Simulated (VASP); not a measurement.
# GaSb (I-4m2) in VASP: notebook

The runs below take GaSb through single point, with PBE.

Everything below comes from runs of VASP 6.6.1. Logs are shortened: lines on timing, memory, paths and dates and some standing lists are left out, and cuts for length are marked.

### 1 The cell of the first run

It takes space group I-4m2 (No. 119, tetragonal). Conventional cell: a = 4.375 Å, b = 4.375 Å, c = 6.307 Å, α = 90.00°, β = 90.00°, γ = 90.00°. Ga (site symmetry -4m2) has 4 Sb at 2.70 Å within 3.6 Å. Sb (site symmetry -4m2) has 4 Ga at 2.70 Å within 3.6 Å.

### 2 Single point, PBE (strained cell)

The input, INCAR:

```
SYSTEM = GaSb
PREC     = Accurate       ! precision mode
ENCUT    = 500            ! plane-wave cutoff, eV
EDIFF    = 1E-6           ! SCF threshold, eV
ISMEAR   = 0              ! smearing method
SIGMA    = 0.1            ! smearing width, eV
LREAL    = .False.        ! projectors in reciprocal space
LASPH    = .True.         ! aspherical terms in the spheres
NELM     = 120            ! most SCF steps
ALGO     = Normal         ! electronic algorithm
ISIF     = 2              ! what is computed and relaxed
LWAVE    = .False.        ! write WAVECAR
LCHARG   = .True.         ! write CHGCAR
GGA      = PE             ! functional
LELF     = .True.         ! ELF
LVHAR    = .True.       
NBANDS   = 16             ! bands
GGA_COMPAT= .False.
```

The input, KPOINTS:

```
Automatic mesh
0
Gamma
  10 10 10
  0 0 0
```

The input, POSCAR:

```
GaSb
1.0
    0.0000000000      3.0934595295      3.1533818640
    3.0934595295      0.0000000000      3.1533818640
    3.0934595295      3.0934595295      0.0000000000
Ga Sb
1 1
Direct
    0.0000000000      0.0000000000      0.0000000000
    0.2500000000      0.2500000000      0.2500000000
```

Potentials or basis: VASP PAW PBE potentials, release 64 (Ga_d, Sb).

The run is started by

```console
$ cat potpaw_PBE.64/Ga_d/POTCAR potpaw_PBE.64/Sb/POTCAR > POTCAR
$ mpirun -np 1 vasp_std > vasp.out
```

OUTCAR:

```text
SYSTEM = GaSb
   PREC = Accurate
   ENCUT = 500
   EDIFF = 1E-6
   ISMEAR = 0
   LREAL = .False.
   LASPH = .True.
   NELM = 120
   ISIF = 2
   GGA = PE

 ion  position               nearest neighbor table
   1  0.000  0.000  0.000-   2 2.70   2 2.70   2 2.70   2 2.70
   2  0.250  0.250  0.250-   1 2.70   1 2.70   1 2.70   1 2.70

  LATTYP: Found a body centered tetragonal cell.
 ALAT       =     4.3748124213
 C/A-ratio  =     1.4416078041

  Lattice vectors:

 A1 = (  -3.0934595295,   0.0000000000,   3.1533818640)
 A2 = (   3.0934595295,   0.0000000000,   3.1533818640)
 A3 = (   0.0000000000,   3.0934595295,  -3.1533818640)

Analysis of symmetry for initial positions (statically):
=====================================================================
 Subroutine PRICEL returns:
 Original cell was already a primitive cell.

 Routine SETGRP: Setting up the symmetry group for a
 body centered tetragonal supercell.

 Subroutine GETGRP returns: Found  8 space group operations
 (whereof  8 operations were pure point group operations)
 out of a pool of 16 trial point group operations.

The static configuration has the point symmetry D_2d.

Analysis of symmetry for dynamics (positions and initial velocities):
=====================================================================
 Subroutine PRICEL returns:
 Original cell was already a primitive cell.

 Routine SETGRP: Setting up the symmetry group for a
 body centered tetragonal supercell.

 Subroutine GETGRP returns: Found  8 space group operations
 (whereof  8 operations were pure point group operations)
 out of a pool of 16 trial point group operations.

The dynamic configuration has the point symmetry D_2d.

 Subroutine INISYM returns: Found  8 space group operations
 (whereof  8 operations are pure point group operations),
 and found     1 'primitive' translations

----------------------------------------------------------------------------------------

                                     Primitive cell

  volume of cell :      60.3525

  direct lattice vectors                    reciprocal lattice vectors
     0.000000000  3.093459530  3.153381864    -0.161631337  0.161631337  0.158559928
     3.093459530  0.000000000  3.153381864     0.161631337 -0.161631337  0.158559928
     3.093459530  3.093459530  0.000000000     0.161631337  0.161631337 -0.158559928

  length of vectors
     4.417387128  4.417387128  4.374812421     0.278191712  0.278191712  0.278191712

  position of ions in fractional coordinates (direct lattice)
     0.000000000  0.000000000  0.000000000
     0.250000000  0.250000000  0.250000000

  ion indices of the primitive-cell ions
   primitive index   ion index
                 1           1
                 2           2

----------------------------------------------------------------------------------------

 KPOINTS: Automatic mesh

Automatic generation of k-mesh.
 Grid dimensions read from file:
 generate k-points for:   10   10   10

 Generating k-lattice:

  Cartesian coordinates                     Fractional coordinates (reciprocal lattice)
    -0.016163134  0.016163134  0.015855993     0.100000000 -0.000000000  0.000000000
     0.016163134 -0.016163134  0.015855993    -0.000000000  0.100000000  0.000000000
     0.016163134  0.016163134 -0.015855993     0.000000000  0.000000000  0.100000000

  Length of vectors
     0.027819171  0.027819171  0.027819171

  Shift w.r.t. Gamma in fractional coordinates (k-lattice)
     0.000000000  0.000000000  0.000000000

 Subroutine IBZKPT returns following result:
 ===========================================

 Found    102 irreducible k-points:

 Following reciprocal coordinates:
            Coordinates               Weight
  0.000000  0.000000  0.000000      1.000000
  0.100000  0.000000  0.000000      8.000000
  0.200000  0.000000  0.000000      8.000000
  0.300000  0.000000  0.000000      8.000000
  0.400000  0.000000  0.000000      8.000000
  0.500000  0.000000  0.000000      4.000000
[... 16 lines left out ...]
  0.300000  0.300000  0.000000      2.000000
  0.400000  0.300000  0.000000      8.000000
 [... further k-points ...]
   k-points           NKPTS =    102   k-points in BZ     NKDIM =    102   number of bands    NBANDS=     16
   number of dos      NEDOS =    301   number of ions     NIONS =      2
   total plane-waves  NPLWV =  32768
   dimension x,y,z NGX =    32 NGY =   32 NGZ =   32
   dimension x,y,z NGXF=    64 NGYF=   64 NGZF=   64
   ions per type =               1   1
   NGX,Y,Z   is equivalent  to a cutoff of  12.04, 12.04, 12.16 a.u.
   NGXF,Y,Z  is equivalent  to a cutoff of  24.09, 24.09, 24.32 a.u.
 SYSTEM =  GaSb
   PREC   = accura    normal or accurate (medium, high low for compatibility)
   ISTART =      0    job   : 0-new  1-cont  2-samecut
   ICHARG =      2    charge: 1-file 2-atom 10-const
   ISPIN  =      1    spin polarized calculation?
   LNONCOLLINEAR =      F non collinear calculations
   LSORBIT =      F    spin-orbit coupling
   LASPH  =      T    aspherical Exc in radial PAW
   ENCUT  =  500.0 eV  36.75 Ry    6.06 a.u.   8.05  8.05  7.98*2*pi/ulx,y,z
   NELM   =    120;   NELMIN=  2; NELMDL= -5     # of ELM steps
   EDIFF  = 0.1E-05   stopping-criterion for ELM
   LREAL  =      F    real-space projection
   EDIFFG = 0.1E-04   stopping-criterion for IOM
   NSW    =      0    number of steps for IOM
   IBRION =     -1    ionic relax: 0-MD 1-quasi-New 2-CG
   NFREE  =      0    steps in history (QN), initial steepest desc. (CG)
   ISIF   =      2    stress and relaxation
   ISYM   =      2    0-nonsym 1-usesym 2-fastsym
   POTIM  = 0.5000    time-step for ionic-motion
   TEBEG  =    0.0;   TEEND  =   0.0 temperature during run
   PSTRESS=    0.0 pullay stress
   NELECT =      18.0000    total number of electrons
   NUPDOWN=      -1.0000    fix difference up-down
   EMIN   =  10.00;   EMAX   =-10.00  energy-range for DOS
   EFERMI =   0.00;   METHOD = LEGACY
   ISMEAR =     0;   SIGMA  =   0.10  broadening in eV -4-tet -1-fermi 0-gaus
   EFERMI_NEDOS =   21; number of points for ismear=-14 and -15
   IALGO  =     38    algorithm
   IMIX   =      4    mixing-type and parameters
     AMIX     =   0.40;   BMIX     =  1.00
     AMIX_MAG =   1.60;   BMIX_MAG =  1.00
  volume/ion in A,a.u.               =      30.18       203.64
  Fermi-wavevector in a.u.,A,eV,Ry     =   1.093790  2.066963 16.277684  1.196376
  Thomas-Fermi vector in A             =   2.230082
   LORBIT       =      0    0 simple, 1 ext, 2 COOP (PROOUT), +10 PAW based schemes
   GGA     = PE    functional components
   LHFCALC =     F    Hartree Fock is set to
   AEXX    =    0.0000 exact exchange contribution
   IVDW    =     0    specifies the selected vdW correction
   LEPSILON=     F    determine dielectric tensor
   LRPA    =     F    only Hartree local field effects (RPA)
 non-spin polarized calculation
 Gauss-broadening in eV      SIGMA  =   0.10
  energy-cutoff  :      500.00
  volume of cell :       60.35
 maximum number of plane-waves:      1560
   NGX = 17   NGY = 17   NGZ = 15

 number of electron      18.0000012 magnetization

 Free energy of the ion-electron system (eV)
  ---------------------------------------------------
  ext. energy  EPLUGINS =         0.00000000
  ---------------------------------------------------
  free energy    TOTEN  =        -7.36952323 eV

  energy without entropy =       -7.36935671  energy(sigma->0) =       -7.36943997

 E-fermi :   4.3948     XC(G=0):  -8.8609

 val. band max:        4.3813959069   @ k =   0.0000   0.0000   0.0000
 cond. band min:       4.6395092906   @ k =   0.5000   0.0000   0.0000
 fundamental gap:      0.2581133837
 Fermi energy:         4.3947868397

 k-point     1 :       0.0000    0.0000    0.0000
  band No.  band energies     occupation
      1     -10.5949      2.00000
      2     -10.5921      2.00000
      3     -10.5921      2.00000
      4     -10.5523      2.00000
      5     -10.5497      2.00000
      6      -6.7758      2.00000
[... 8 lines left out ...]
     15      12.6758      0.00000
     16      12.9902      0.00000

 k-point     2 :       0.1000    0.0000    0.0000
  band No.  band energies     occupation
      1     -10.5957      2.00000
      2     -10.5924      2.00000
      3     -10.5911      2.00000
      4     -10.5525      2.00000
      5     -10.5497      2.00000
      6      -6.6797      2.00000
[... 8 lines left out ...]
     15      12.1248      0.00000
     16      12.3687      0.00000

 k-point     3 :       0.2000    0.0000    0.0000
  band No.  band energies     occupation
      1     -10.6008      2.00000
      2     -10.5904      2.00000
      3     -10.5887      2.00000
      4     -10.5527      2.00000
      5     -10.5498      2.00000
      6      -6.4005      2.00000
[... 8 lines left out ...]
     15      11.7908      0.00000
     16      11.9133      0.00000

 k-point     4 :       0.3000    0.0000    0.0000
  band No.  band energies     occupation
      1     -10.6076      2.00000
      2     -10.5877      2.00000
      3     -10.5860      2.00000
      4     -10.5527      2.00000
      5     -10.5496      2.00000
      6      -5.9758      2.00000
[... 8 lines left out ...]
     15      12.1215      0.00000
     16      12.1290      0.00000
[... 324 lines left out ...]
 k-point    22 :      -0.2000    0.2000    0.0000
  band No.  band energies     occupation
      1     -10.6102      2.00000
      2     -10.5854      2.00000
      3     -10.5849      2.00000
      4     -10.5540      2.00000
      5     -10.5493      2.00000
      6      -5.8173      2.00000
[... 8 lines left out ...]
     15      12.9697      0.00000
     16      13.4904      0.00000

 k-point    23 :       0.3000    0.3000    0.0000
  band No.  band energies     occupation
      1     -10.6189      2.00000
      2     -10.5792      2.00000
      3     -10.5792      2.00000
      4     -10.5549      2.00000
      5     -10.5502      2.00000
      6      -5.6969      2.00000
[... 8 lines left out ...]
     15      14.0338      0.00000
     16      14.0874      0.00000

 k-point    24 :       0.4000    0.3000    0.0000
  band No.  band energies     occupation
      1     -10.6228      2.00000
      2     -10.5773      2.00000
      3     -10.5767      2.00000
      4     -10.5557      2.00000
      5     -10.5500      2.00000
      6      -5.3098      2.00000
[... 8 lines left out ...]
     15      14.4561      0.00000
     16      14.5688      0.00000

 [... further k-points ...]

------------------------ aborting loop because EDIFF is reached ----------------------------------------

  FORCE on cell =-STRESS in cart. coord.  units (eV):
  Direction    XX          YY          ZZ          XY          YZ          ZX
  --------------------------------------------------------------------------------------
  -------------------------------------------------------------------------------------
  Total        0.0252309      0.0252309     -0.2833852      0.0000000      0.0000000      0.0000000
  in kB        0.6698034      0.6698034     -7.5230211      0.0000000      0.0000000      0.0000000
  external PRESSURE =      -2.0611381 kB  Pullay stress =       0.0000000 kB

 VOLUME and BASIS-vectors are now :
 -----------------------------------------------------------------------------
  energy-cutoff  :      500.00
  volume of cell :       60.35
      direct lattice vectors                 reciprocal lattice vectors
     0.000000000  3.093459530  3.153381864    -0.161631337  0.161631337  0.158559928
     3.093459530  0.000000000  3.153381864     0.161631337 -0.161631337  0.158559928
     3.093459530  3.093459530  0.000000000     0.161631337  0.161631337 -0.158559928

 POSITION                                       TOTAL-FORCE (eV/Angst)
 -----------------------------------------------------------------------------------
      0.00000      0.00000      0.00000        -0.000000     -0.000000      0.000000
      1.54673      1.54673      1.57669         0.000000      0.000000      0.000000
 -----------------------------------------------------------------------------------
    total drift:                                0.000001      0.000001     -0.000001

  FREE ENERGIE OF THE ION-ELECTRON SYSTEM (eV)
  ---------------------------------------------------
  free  energy   TOTEN  =        -7.3695232312 eV

  energy  without entropy=       -7.3693567149  energy(sigma->0) =       -7.36943997
```

It took 59 s on 1 thread of Intel Xeon 8481C, shared host; peak memory 0.24 GiB.

What came out:

```
Free energy            : -7.3695 eV
Pressure               : -0.2 GPa
Band gap on the k mesh : zero (filled and empty bands touch)
```

Stress tensor (GPa, compression positive):
```
 0.07  0.00  0.00
 0.00  0.07  0.00
 0.00  0.00 -0.75
```

Levels at points of the mesh, in eV from the Fermi level:
| k point | band 5 | band 6 | band 7 | band 8 | band 9 | band 10 | band 11 | band 12 | band 13 | band 14 |
| --- | --- | --- | --- | --- | --- | --- | --- | --- | --- | --- |
| (0.00, 0.00, 0.00) | -14.94 | -11.17 | -0.38 | -0.12 | -0.01 | -0.01 | 2.72 | 2.72 | 2.78 | 5.71 |
| (0.50, 0.00, 0.00) | -14.94 | -9.68 | -6.16 | -1.19 | -1.05 | 0.24 | 3.65 | 3.74 | 6.45 | 8.95 |
| (0.50, 0.50, 0.00) | -14.94 | -8.97 | -6.68 | -2.37 | -2.37 | 1.00 | 1.37 | 8.28 | 8.28 | 9.53 |
| (0.50, 0.00, 0.50) | -14.94 | -8.90 | -6.60 | -2.49 | -2.47 | 0.86 | 1.26 | 8.27 | 8.29 | 9.58 |

Caveat: the cell differs from its parent crystal (strained cell); semilocal functionals underestimate gaps, and a narrow one can read as zero; spin-orbit coupling is left out, which moves the levels of the heavy elements.

(Part 1 of 2 ends here.)

The gap in the log of VASP goes by the Fermi energy; the results here count the filled bands.